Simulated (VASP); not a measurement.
The system is SiGe2.

```
Si Ge
1.0
     4.27197    0.00000    0.00000
     0.00000    4.27197    0.00000
     0.00000    0.00000    3.64006
Si Ge
1 2
Cartesian
  2.1360 2.1360 1.8200
  2.1360 2.1360 0.0000
  0.0000 0.0000 1.8200
```

The cell was generated, and may not be a known phase.

| Quantity | Value |
| --- | --- |
| Program | VASP 6.6.1 |
| Task | relaxation of cell and atoms |
| Functional | PBE |
| Potentials or basis | VASP PAW PBE potentials, release 64 (Si, Ge_d) |
| Cutoff | 500 eV |
| k mesh | 5 × 5 × 5 |
| Occupations | gaussian, width 0.2 eV |
| Spin | no spin polarisation |

At the start: pressure 33.0 GPa; volume 22.14 Å³/atom.

Where does the relaxation end?

Over 12 steps the energy falls by 1917.5 meV/atom and the volume is 21.35 Å³/atom (-3.6 %); space group P4/mmm (No. 123, to 0.1 Å) before and after.

The path:
```tsv
step	energy change (eV)	largest force (eV/Å)	pressure (GPa)	volume (Å³)
1	0.0000	0.0000	32.96	66.43
2	-2.2488	0.0000	-19.28	106.50
3	-4.9326	0.0000	-7.07	86.89
4	-4.9394	0.0000	-6.66	86.31
5	-4.9405	0.0000	-6.23	85.76
6	-5.5029	0.0000	-4.74	74.85
7	-5.6995	0.0000	-2.95	68.54
8	-5.4797	0.0000	9.24	56.69
9	-5.7474	0.0000	-1.24	65.41
10	-5.7511	0.0000	-0.29	64.19
11	-5.7510	0.0000	-0.61	64.60
12	-5.7524	0.0000	0.08	64.05
```

Final structure:
```xyz
3
Lattice="3.6153 0.0000 0.0000 0.0000 3.6153 0.0000 0.0000 0.0000 4.9000" Properties=species:S:1:pos:R:3 pbc="T T T"
Si    1.8077    1.8077    2.4500
Ge    1.8077    1.8077    0.0000
Ge    3.6153    0.0000    2.4500
```

Caveat: a cell axis changed by over 15 % at a fixed basis, so the end point is rough.

The PBE cell relaxation behind this (3 atoms in its input) took 5.4 min of wall time on one MPI rank of Intel Xeon (Emerald Rapids). Command: `mpirun -np 1 vasp_std > vasp.out`. The host was shared with other jobs.
